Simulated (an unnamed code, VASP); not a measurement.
# SnS2: VASP beside the unnamed code

```
CELL_PARAMETERS angstrom
6.05892 0.00000 0.00000
0.00000 6.32426 0.00000
0.00000 0.00000 25.95394
ATOMIC_POSITIONS crystal
Sn 0.00000 0.50000 0.28897
Sn 0.00000 0.00000 0.35932
Sn 0.00000 0.50000 0.42966
Sn 0.00000 0.00000 0.50000
Sn 0.00000 0.50000 0.57034
Sn 0.00000 0.00000 0.64068
Sn 0.00000 0.50000 0.71103
S 0.75676 0.83333 0.28897
S 0.24324 0.16667 0.28897
S 0.75676 0.33333 0.35932
S 0.24324 0.66667 0.35932
S 0.75676 0.83333 0.42966
S 0.24324 0.16667 0.42966
S 0.75676 0.33333 0.50000
S 0.24324 0.66667 0.50000
S 0.75676 0.83333 0.57034
S 0.24324 0.16667 0.57034
S 0.75676 0.33333 0.64068
S 0.24324 0.66667 0.64068
S 0.75676 0.83333 0.71103
S 0.24324 0.16667 0.71103
```

Alike in both runs: task single point; functional PBEsol; k mesh 5 × 4 × 1; occupations gaussian, width 0.5 eV; no spin polarisation.

|  | VASP | unnamed code |
| --- | --- | --- |
| version | VASP 6.6.1 | unnamed code |
| potentials or method | VASP PAW PBE potentials, release 64 (Sn_d, S) | scalar-relativistic, plane waves, PAW |
| plane-wave cutoff (eV) | 400 | 420 |
| valence electrons in the cell | 182 | 182 |

The unnamed code gave:

```
rms of the force components (eV/Å) : 0.313
```

Question: Which values does VASP return?

Answer: rms of the force components (eV/Å): 0.316.

VASP's potentials were made for PBE, not for PBEsol.

Time and hardware:

|  | VASP | unnamed code |
| --- | --- | --- |
| wall time | not given | 34 s |
| run on | 1 core | 2 threads |
| processor | AMD EPYC 9755 | Intel Xeon 6975P-C (Granite Rapids) |
| launch command | `mpirun -np 1 vasp_std > vasp.out` | `dft run input.yaml --threads 2 --pin off --max-ram 5120MiB --backend cpu --events-out ev --progress --plain --runs-dir out` |

Each run was timed once on a shared host, so it is rough. A time includes anything else that the run computed. The unnamed code was a development build.
